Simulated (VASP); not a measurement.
Wanted: the native input for a VASP 6.6.1 run.

```yaml
Task: single point
Functional: PBE
Potentials_or_basis: VASP PAW PBE potentials, release 64 (Sc_sv, B, Sb)
Cutoff: 520 eV
k_mesh: 3 × 3 × 3
Occupations: gaussian, width 0.2 eV
Spin: no spin polarisation
Dipole_correction: no
Further_INCAR_settings: ALGO = Normal; EDIFF = 1e-07; NBANDS = 52
```

The structure of Sc2BSb3 lies in POSCAR:

```
Sc2BSb3
1.0
    7.1454396488     -3.7885920547      0.0000000000
    7.1454396488      3.7885920547      0.0000000000
    0.0000000000      0.0000000000      5.8945533594
Sc B Sb
4 2 6
Direct
    0.8383265714      0.5029639148      0.4198791350
    0.5029639148      0.8383265714     -0.0801208650
    0.1616734286      0.4970360852     -0.0801208650
    0.4970360852      0.1616734286      0.4198791350
    0.1492723490      0.8507276510      0.5459640615
    0.8507276510      0.1492723490      1.0459640615
    0.1494041302      0.5771093366      0.4226950827
    0.4228906634      0.8505958698      0.4226950827
    0.8620222126      0.1379777874      0.4358875030
    0.5771093366      0.1494041302      0.9226950827
    0.8505958698      0.4228906634      0.9226950827
    0.1379777874      0.8620222126      0.9358875030
```

These files were run (other wordings do the same):

INCAR

```
  PREC = Accurate
  ENCUT = 520
  EDIFF = 1E-7
  ISMEAR = 0
  SIGMA = 0.2
  LREAL = F
  LASPH = T
  NELM = 60
  ALGO = Normal
  ISIF = 2
  LWAVE = F
  LCHARG = F
  GGA = PE
  NBANDS = 52
```

KPOINTS

```
regular mesh
0
Gamma
  3 3 3
```

Potentials or basis: VASP PAW PBE potentials, release 64 (Sc_sv, B, Sb).

Run with:

```bash
$ cat potpaw_PBE.64/Sc_sv/POTCAR potpaw_PBE.64/B/POTCAR potpaw_PBE.64/Sb/POTCAR > POTCAR
$ mpirun -np 1 vasp_std > vasp.out
```

It gave:

```json
{
 "Pressure": "0.2 GPa",
 "Largest force": "0.050 eV/Å",
 "Band gap on the k mesh": "0.03 eV (least direct gap 0.08 eV)"
}
```

Caveat: the smearing spreads over this small gap; semilocal functionals underestimate gaps, and a narrow one can read as zero; spin-orbit coupling is left out, which moves the levels of the heavy elements.

Run time: 2 min on 1 thread of Intel(R) Xeon(R) 6975P-C (Granite Rapids) (shared host), peak memory 0.49 GiB.
